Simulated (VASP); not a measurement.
# Cu3W (Pm-3m) in VASP: single point with PBEsol

Aim: the single point of Cu3W with PBEsol.

Everything below comes from runs of VASP 6.6.1. Logs are shortened: lines on timing, memory, paths and dates and some standing lists are left out, and cuts for length are marked.

## (1) The cell of the first run

Symmetry: Pm-3m, No. 221, cubic system. The conventional cell has a = 3.702 Å, b = 3.702 Å, c = 3.702 Å, α = 90.00°, β = 90.00°, γ = 90.00°. Within 3.5 Å of W (site symmetry m-3m) lie 12 Cu at 2.62 Å. Cu (site symmetry 4/mmm) has 4 W at 2.62 Å and 8 Cu at 2.62 Å within 3.5 Å.

## (2) Single point, PBEsol

File INCAR:

```
ALGO = Normal
EDIFF = 1E-6
ENCUT = 600
GGA = PS
GGA_COMPAT = F
ISIF = 2
ISMEAR = -1
LASPH = T
LCHARG = F
LREAL = F
LWAVE = F
NBANDS = 32
NELM = 120
PREC = Accurate
SIGMA = 0.1
```

File KPOINTS:

```
k-points
0
Gamma
  6 6 6
```

File POSCAR:

```
Cu3W
1.0
    3.7018161464      0.0000000000      0.0000000000
    0.0000000000      3.7018161464      0.0000000000
    0.0000000000      0.0000000000      3.7018161464
W Cu
1 3
Direct
    0.0000000000      0.0000000000      0.0000000000
    0.0000000000      0.5000000000      0.5000000000
    0.5000000000      0.0000000000      0.5000000000
    0.5000000000      0.5000000000      0.0000000000
```

Potentials or basis: VASP PAW PBE potentials, release 64 (W_sv, Cu).

Command:

```sh
$ cat potpaw_PBE.64/W_sv/POTCAR potpaw_PBE.64/Cu/POTCAR > POTCAR
$ mpirun -np 1 vasp_std > vasp.out
```

OUTCAR:

```text
EDIFF = 1E-6
   ENCUT = 600
   GGA = PS
   ISIF = 2
   ISMEAR = -1
   LASPH = T
   LREAL = F
   NELM = 120
   PREC = Accurate

 ion  position               nearest neighbor table
   1  0.000  0.000  0.000-   2 2.62   3 2.62   4 2.62   2 2.62   3 2.62   2 2.62   4 2.62   2 2.62
                             3 2.62   4 2.62   3 2.62   4 2.62
   2  0.000  0.500  0.500-   1 2.62   3 2.62   4 2.62   1 2.62   4 2.62   1 2.62   3 2.62   1 2.62
                             3 2.62   4 2.62   4 2.62   3 2.62
   3  0.500  0.000  0.500-   1 2.62   2 2.62   4 2.62   1 2.62   4 2.62   2 2.62   4 2.62   4 2.62
                             1 2.62   2 2.62   1 2.62   2 2.62
   4  0.500  0.500  0.000-   1 2.62   2 2.62   3 2.62   2 2.62   3 2.62   1 2.62   3 2.62   3 2.62
                             1 2.62   2 2.62   2 2.62   1 2.62

  LATTYP: Found a simple cubic cell.
 ALAT       =     3.7018161464

  Lattice vectors:

 A1 = (   3.7018161464,   0.0000000000,   0.0000000000)
 A2 = (   0.0000000000,   3.7018161464,   0.0000000000)
 A3 = (   0.0000000000,   0.0000000000,   3.7018161464)

Analysis of symmetry for initial positions (statically):
=====================================================================
 Subroutine PRICEL returns:
 Original cell was already a primitive cell.

 Routine SETGRP: Setting up the symmetry group for a
 simple cubic supercell.

 Subroutine GETGRP returns: Found 48 space group operations
 (whereof 48 operations were pure point group operations)
 out of a pool of 48 trial point group operations.

The static configuration has the point symmetry O_h .

Analysis of symmetry for dynamics (positions and initial velocities):
=====================================================================
 Subroutine PRICEL returns:
 Original cell was already a primitive cell.

 Routine SETGRP: Setting up the symmetry group for a
 simple cubic supercell.

 Subroutine GETGRP returns: Found 48 space group operations
 (whereof 48 operations were pure point group operations)
 out of a pool of 48 trial point group operations.

The dynamic configuration has the point symmetry O_h .

 Subroutine INISYM returns: Found 48 space group operations
 (whereof 48 operations are pure point group operations),
 and found     1 'primitive' translations

----------------------------------------------------------------------------------------

                                     Primitive cell

  volume of cell :      50.7276

  direct lattice vectors                    reciprocal lattice vectors
     3.701816146  0.000000000  0.000000000     0.270137673  0.000000000  0.000000000
     0.000000000  3.701816146  0.000000000     0.000000000  0.270137673  0.000000000
     0.000000000  0.000000000  3.701816146     0.000000000  0.000000000  0.270137673

  length of vectors
     3.701816146  3.701816146  3.701816146     0.270137673  0.270137673  0.270137673

  position of ions in fractional coordinates (direct lattice)
     0.000000000  0.000000000  0.000000000
     0.000000000  0.500000000  0.500000000
     0.500000000  0.000000000  0.500000000
     0.500000000  0.500000000  0.000000000

  ion indices of the primitive-cell ions
   primitive index   ion index
                 1           1
                 2           2
                 3           3
                 4           4

----------------------------------------------------------------------------------------

 KPOINTS: k-points

Automatic generation of k-mesh.
 Grid dimensions read from file:
 generate k-points for:    6    6    6

 Generating k-lattice:

  Cartesian coordinates                     Fractional coordinates (reciprocal lattice)
     0.045022946  0.000000000  0.000000000     0.166666667  0.000000000  0.000000000
     0.000000000  0.045022946  0.000000000     0.000000000  0.166666667  0.000000000
     0.000000000  0.000000000  0.045022946     0.000000000  0.000000000  0.166666667

  Length of vectors
     0.045022946  0.045022946  0.045022946

  Shift w.r.t. Gamma in fractional coordinates (k-lattice)
     0.000000000  0.000000000  0.000000000

 Subroutine IBZKPT returns following result:
 ===========================================

 Found     20 irreducible k-points:

 Following reciprocal coordinates:
            Coordinates               Weight
  0.000000  0.000000  0.000000      1.000000
  0.166667  0.000000  0.000000      6.000000
  0.333333  0.000000  0.000000      6.000000
  0.500000  0.000000  0.000000      3.000000
  0.166667  0.166667  0.000000     12.000000
  0.333333  0.166667  0.000000     24.000000
[... 12 lines left out ...]
  0.500000  0.500000  0.333333      6.000000
  0.500000  0.500000  0.500000      1.000000
   k-points           NKPTS =     20   k-points in BZ     NKDIM =     20   number of bands    NBANDS=     32
   number of dos      NEDOS =    301   number of ions     NIONS =      4
   total plane-waves  NPLWV =  27000
   dimension x,y,z NGX =    30 NGY =   30 NGZ =   30
   dimension x,y,z NGXF=    60 NGYF=   60 NGZF=   60
   ions per type =               1   3
   NGX,Y,Z   is equivalent  to a cutoff of  13.47, 13.47, 13.47 a.u.
   NGXF,Y,Z  is equivalent  to a cutoff of  26.95, 26.95, 26.95 a.u.
 SYSTEM =  unknown system
   PREC   = accura    normal or accurate (medium, high low for compatibility)
   ISTART =      0    job   : 0-new  1-cont  2-samecut
   ICHARG =      2    charge: 1-file 2-atom 10-const
   ISPIN  =      1    spin polarized calculation?
   LNONCOLLINEAR =      F non collinear calculations
   LSORBIT =      F    spin-orbit coupling
   LASPH  =      T    aspherical Exc in radial PAW
   ENCUT  =  600.0 eV  44.10 Ry    6.64 a.u.   7.39  7.39  7.39*2*pi/ulx,y,z
   NELM   =    120;   NELMIN=  2; NELMDL= -5     # of ELM steps
   EDIFF  = 0.1E-05   stopping-criterion for ELM
   LREAL  =      F    real-space projection
   EDIFFG = 0.1E-04   stopping-criterion for IOM
   NSW    =      0    number of steps for IOM
   IBRION =     -1    ionic relax: 0-MD 1-quasi-New 2-CG
   NFREE  =      0    steps in history (QN), initial steepest desc. (CG)
   ISIF   =      2    stress and relaxation
   ISYM   =      2    0-nonsym 1-usesym 2-fastsym
   POTIM  = 0.5000    time-step for ionic-motion
   TEBEG  =    0.0;   TEEND  =   0.0 temperature during run
   PSTRESS=    0.0 pullay stress
   NELECT =      47.0000    total number of electrons
   NUPDOWN=      -1.0000    fix difference up-down
   EMIN   =  10.00;   EMAX   =-10.00  energy-range for DOS
   EFERMI =   0.00;   METHOD = LEGACY
   ISMEAR =    -1;   SIGMA  =   0.10  broadening in eV -4-tet -1-fermi 0-gaus
   EFERMI_NEDOS =   21; number of points for ismear=-14 and -15
   IALGO  =     38    algorithm
   IMIX   =      4    mixing-type and parameters
     AMIX     =   0.40;   BMIX     =  1.00
     AMIX_MAG =   1.60;   BMIX_MAG =  1.00
  volume/ion in A,a.u.               =      12.68        85.58
  Fermi-wavevector in a.u.,A,eV,Ry     =   1.595974  3.015954 34.655869  2.547134
  Thomas-Fermi vector in A             =   2.693809
   LORBIT       =      0    0 simple, 1 ext, 2 COOP (PROOUT), +10 PAW based schemes
   GGA     = PS    functional components
   LHFCALC =     F    Hartree Fock is set to
   AEXX    =    0.0000 exact exchange contribution
   IVDW    =     0    specifies the selected vdW correction
   LEPSILON=     F    determine dielectric tensor
   LRPA    =     F    only Hartree local field effects (RPA)
 non-spin polarized calculation
  energy-cutoff  :      600.00
  volume of cell :       50.73
 maximum number of plane-waves:      1743
 NGX is ok and might be reduce to    30

 number of electron      47.0000058 magnetization

 Free energy of the ion-electron system (eV)
  ---------------------------------------------------
  ext. energy  EPLUGINS =         0.00000000
  ---------------------------------------------------
  free energy    TOTEN  =       -24.54313666 eV

  energy without entropy =      -24.33717210  energy(sigma->0) =      -24.44015438

 E-fermi :   8.4637     XC(G=0): -13.2637

 val. band max:        8.4294369104   @ k =   0.5000   0.3333   0.3333
 cond. band min:       8.4645092746   @ k =   0.5000   0.5000   0.0000
 fundamental gap:      0.0350723641
 Fermi energy:         8.4636576768

 k-point     1 :       0.0000    0.0000    0.0000
  band No.  band energies     occupation
      1     -65.4273      2.00000
      2     -29.5974      2.00000
      3     -29.5974      2.00000
      4     -29.5974      2.00000
      5      -0.8292      2.00000
      6       3.0444      2.00000
[... 24 lines left out ...]
     31      19.0838      0.00000
     32      19.3305      0.00000

 k-point     2 :       0.1667    0.0000    0.0000
  band No.  band energies     occupation
      1     -65.4270      2.00000
      2     -29.6089      2.00000
      3     -29.5972      2.00000
      4     -29.5972      2.00000
      5      -0.4641      2.00000
      6       3.1863      2.00000
[... 24 lines left out ...]
     31      19.5835      0.00000
     32      19.5835      0.00000

 k-point     3 :       0.3333    0.0000    0.0000
  band No.  band energies     occupation
      1     -65.4265      2.00000
      2     -29.6319      2.00000
      3     -29.5969      2.00000
      4     -29.5969      2.00000
      5       0.5556      2.00000
      6       3.1612      2.00000
[... 24 lines left out ...]
     31      18.6411      0.00000
     32      18.6411      0.00000

 k-point     4 :       0.5000    0.0000    0.0000
  band No.  band energies     occupation
      1     -65.4263      2.00000
      2     -29.6433      2.00000
      3     -29.5968      2.00000
      4     -29.5968      2.00000
      5       1.7104      2.00000
      6       2.3686      2.00000
[... 24 lines left out ...]
     31      17.3006      0.00000
     32      17.3006      0.00000

 k-point     5 :       0.1667    0.1667    0.0000
  band No.  band energies     occupation
      1     -65.4268      2.00000
      2     -29.6095      2.00000
      3     -29.6073      2.00000
      4     -29.5971      2.00000
      5      -0.1090      2.00000
      6       3.3792      2.00000
[... 444 lines left out ...]
     31      16.4274      0.00000
     32      19.0907      0.00000

 k-point    18 :       0.5000    0.3333    0.3333
  band No.  band energies     occupation
      1     -65.4252      2.00000
      2     -29.6337      2.00000
      3     -29.6242      2.00000
      4     -29.6221      2.00000
      5       3.0148      2.00000
      6       3.1142      2.00000
[... 24 lines left out ...]
     31      17.2983      0.00000
     32      17.6046      0.00000

 k-point    19 :       0.5000    0.5000    0.3333
  band No.  band energies     occupation
      1     -65.4251      2.00000
      2     -29.6320      2.00000
      3     -29.6320      2.00000
      4     -29.6218      2.00000
      5       3.0655      2.00000
      6       3.1861      2.00000
[... 24 lines left out ...]
     31      16.5283      0.00000
     32      16.5283      0.00000

 k-point    20 :       0.5000    0.5000    0.5000
  band No.  band energies     occupation
      1     -65.4249      2.00000
      2     -29.6304      2.00000
      3     -29.6304      2.00000
      4     -29.6304      2.00000
      5       2.9925      2.00000
      6       2.9925      2.00000
[... 24 lines left out ...]
     31      16.1959      0.00000
     32      16.1959      0.00000

------------------------ aborting loop because EDIFF is reached ----------------------------------------

  FORCE on cell =-STRESS in cart. coord.  units (eV):
  Direction    XX          YY          ZZ          XY          YZ          ZX
  --------------------------------------------------------------------------------------
  -------------------------------------------------------------------------------------
  Total        0.2527914      0.2527914      0.2527914     -0.0000000     -0.0000000     -0.0000000
  in kB        7.9841437      7.9841437      7.9841437     -0.0000000     -0.0000000     -0.0000000
  external PRESSURE =       7.9841437 kB  Pullay stress =       0.0000000 kB

 VOLUME and BASIS-vectors are now :
 -----------------------------------------------------------------------------
  energy-cutoff  :      600.00
  volume of cell :       50.73
      direct lattice vectors                 reciprocal lattice vectors
     3.701816146  0.000000000  0.000000000     0.270137673  0.000000000  0.000000000
     0.000000000  3.701816146  0.000000000     0.000000000  0.270137673  0.000000000
     0.000000000  0.000000000  3.701816146     0.000000000  0.000000000  0.270137673

 POSITION                                       TOTAL-FORCE (eV/Angst)
 -----------------------------------------------------------------------------------
      0.00000      0.00000      0.00000         0.000000      0.000000      0.000000
      0.00000      1.85091      1.85091         0.000000      0.000000      0.000000
      1.85091      0.00000      1.85091         0.000000      0.000000      0.000000
      1.85091      1.85091      0.00000         0.000000      0.000000      0.000000
 -----------------------------------------------------------------------------------
    total drift:                                0.000000      0.000000     -0.000000

  FREE ENERGIE OF THE ION-ELECTRON SYSTEM (eV)
  ---------------------------------------------------
  free  energy   TOTEN  =       -24.5431366573 eV

  energy  without entropy=      -24.3371720978  energy(sigma->0) =      -24.44015438
```

Wall time 99 s (1 thread of Intel Xeon 8481C, shared host); peak memory 0.19 GiB.

What came out:

```
Free energy            : -24.5431 eV
Pressure               : 0.8 GPa
Band gap on the k mesh : zero (an odd number of electrons rules out a gap without spin polarisation)
```

Caveat: the PAW data sets were made with another functional, which shifts forces and pressure a little; spin-orbit coupling is left out, which moves the levels of the heavy elements.

The gap in the log of VASP goes by the Fermi energy; the results here count the filled bands.